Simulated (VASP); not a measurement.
## Ta2N: single point with PBE

Ta2N:

```
Ta N
1.0
     3.27377    0.00000    0.00000
    -1.63689    2.83517    0.00000
     0.00000    0.00000    4.38060
Ta N
2 1
Direct
  0.66667 0.33333 0.74491
  0.33333 0.66667 0.25509
  0.00000 0.00000 0.00000
```

This cell differs from its parent crystal: ratio of the length along z to the lengths across it x 0.85, volume and fractional coordinates fixed.

```yaml
Program: VASP 6.6.1
Task: single point
Functional: PBE
Potentials_or_basis: VASP PAW PBE potentials, release 64 (Ta_pv, N)
Cutoff: 520 eV
k_mesh: 18 × 18 × 12
Occupations: gaussian, width 0.15 eV
Spin: no spin polarisation
```

```json
{
  "Pressure": "3.3 GPa",
  "Largest force": "1.218 eV/Å",
  "Band gap on the k mesh": "zero (an odd number of electrons rules out a gap without spin polarisation)"
}
```

Forces on the atoms (eV/Å):
```
Ta   0.000  0.000  1.218
Ta   0.000  0.000 -1.218
N    0.000  0.000  0.000
```

Stress tensor (GPa, compression positive):
```
-10.52   0.00   0.00
  0.00 -10.52   0.00
  0.00   0.00  30.97
```

Levels at points of the mesh, in eV from the Fermi level:
```tsv
k point	band 10	band 11	band 12	band 13	band 14	band 15	band 16	band 17	band 18	band 19
(0.00, 0.00, 0.00)	-6.26	-4.45	-0.50	-0.50	0.02	0.02	0.41	0.92	1.34	1.34
(0.50, 0.00, 0.00)	-5.57	-4.34	-2.71	-1.34	0.86	2.88	3.52	3.69	4.22	4.30
(0.00, 0.00, 0.50)	-6.56	-1.68	-1.68	-1.59	-1.50	1.79	2.51	2.91	2.91	3.19
(0.50, 0.00, 0.50)	-5.89	-2.54	-2.02	-1.87	0.32	0.68	2.28	2.78	3.42	3.88
```

Run time: 90 s on 1 thread of Intel(R) Xeon(R) 6975P-C (Granite Rapids) (shared host), peak memory 0.38 GiB.

Caveat: the stress differs along the axes, from -11 to 31 GPa; spin-orbit coupling is left out, which moves the levels of the heavy elements; forces of over 1 eV/Å act on the atoms, so gaps and moduli don't describe the material at rest.
